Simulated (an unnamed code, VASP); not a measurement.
Two plane-wave programs on Cu

The input INCAR:

```
SYSTEM = Cu
ALGO     = Fast           ! electronic algorithm
EDIFF    = 1E-6           ! SCF threshold, eV
ENCUT    = 520            ! plane-wave cutoff, eV
GGA      = CA             ! functional
ISIF     = 2              ! what is computed and relaxed
ISMEAR   = 0              ! smearing method
LASPH    = .True.         ! aspherical terms in the spheres
LCHARG   = .False.        ! write CHGCAR
LREAL    = .False.        ! projectors in reciprocal space
LWAVE    = .False.        ! write WAVECAR
NBANDS   = 12             ! bands
NELM     = 60             ! most SCF steps
PREC     = Accurate       ! precision mode
SIGMA    = 0.15           ! smearing width, eV
```

KPOINTS

```
k-points
0
Gamma
  24 24 24
  0 0 0
```

Contents of POSCAR:

```
Cu
1.0
   -1.5245540675      1.5245540675      1.2696486274
    1.5245540675     -1.5245540675      1.2696486274
    1.5245540675      1.5245540675     -1.2696486274
Cu
1
Direct
    0.0000000000      0.0000000000      0.0000000000
```

Input for the unnamed code:

```yaml
crystal:
  lattice:
    - [-1.5245540675, 1.5245540675, 1.2696486274]
    - [1.5245540675, -1.5245540675, 1.2696486274]
    - [1.5245540675, 1.5245540675, -1.2696486274]
  atoms:
    - { symbol: Cu, position: [0.0, 0.0, 0.0] }
basis:
  ecutwfc: 520.0
kpoints:
  mp_grid: { grid: [24, 24, 24] }
hamiltonian:
  xc: lda
  pseudopotentials: { kind: paw, paw: { folder: soft_1 } }
scf:
  occupations: { method: gaussian, width: 0.15 }
output:
  forces: true
  stress: true
  eigenvalues: true
```

Alike in both runs: task single point; functional LDA; k mesh 24 × 24 × 24; occupations gaussian, width 0.15 eV; no spin polarisation.

|  | VASP | unnamed code |
| --- | --- | --- |
| version | VASP 6.6.1 | unnamed code |
| potentials or method | VASP PAW LDA potentials, release 64 (Cu) | scalar-relativistic, plane waves, PAW |
| plane-wave cutoff (eV) | 520 | 520 |
| valence electrons in the cell | 11 | 19 |

The unnamed code gave:

```
gap on the k mesh at the Fermi level (eV)                     : none
pressure (GPa)                                                : -10.6
traceless stress, the component that is largest in VASP (GPa) : 3.31
```

Task: Estimate VASP's values.

Result: gap on the k mesh at the Fermi level (eV): none; pressure (GPa): -9.9; traceless stress, the component that is largest in VASP (GPa): 3.36.

The unnamed code warns that its potentials were made for another functional, while VASP's fit it. LDA's correlation is that of Perdew and Zunger in VASP and of Perdew and Wang (1992) in the unnamed code. A gap of «none» marks a metal or a gap that the smearing closes. VASP's potentials hold 11 valence electrons a cell and the unnamed code's 19, so a difference there can come from the potentials and not from the codes.

Time and hardware:

|  | unnamed code | VASP |
| --- | --- | --- |
| wall time | 5 s | not given |
| run on | 1 thread | 1 core |
| processor | AMD EPYC 9R45 (Zen 5) | Intel Xeon 6975P-C (Granite Rapids) |
| launch command | `dft run input.yaml --threads 1 --pin off --max-ram 2048MiB --backend cpu --events-out ev --progress --plain --runs-dir out` | `mpirun -np 1 vasp_std > vasp.out` |

Each time is that of a single run on a shared host, so it is rough. A time includes anything else that the run computed. The unnamed code was a development build.
